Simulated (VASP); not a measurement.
Runs of VASP 6.6.1 on Pb. The structure is that of space group Fm-3m (No. 225), or close to it. The cells are those of the table. 

```tsv
cell	gap on the mesh (eV)	pressure (GPa)
a = 3.487 Å, angles 60.0°, 1 atom	none	-0.1
a = 3.425 Å, angles 60.0°, 1 atom	none	(a)
a = 3.355 Å, angles 60.0°, 1 atom	none	7.4
a = 3.187 Å, angles 60.0°, 1 atom	none	24.9
```

Alike in all rows: task single point; level PBEsol; potentials or basis VASP PAW PBE potentials, release 64 (Pb_d); no spin polarisation; k mesh 16 × 16 × 16; cutoff (eV) 500; smearing gaussian 0.1 eV.

Estimate the missing entries.

(a) 2.9.

Caveats: the PAW data sets were made with another functional, which shifts forces and pressure a little; spin-orbit coupling is left out, which moves the levels of the heavy elements; the cell stands under pressure (at least some runs).

A k mesh can miss the band edges, and the runs leave out spin-orbit coupling on Pb.

A gap of «none» marks levels without a gap at the run's occupations.

Cost: 4 timed runs behind this (PBEsol single point) needed 13 to 26 s of wall time each, on one MPI rank of Intel Xeon 8481C. Launch command: `mpirun -np 1 vasp_std > vasp.out`. The hosts were shared with other jobs.
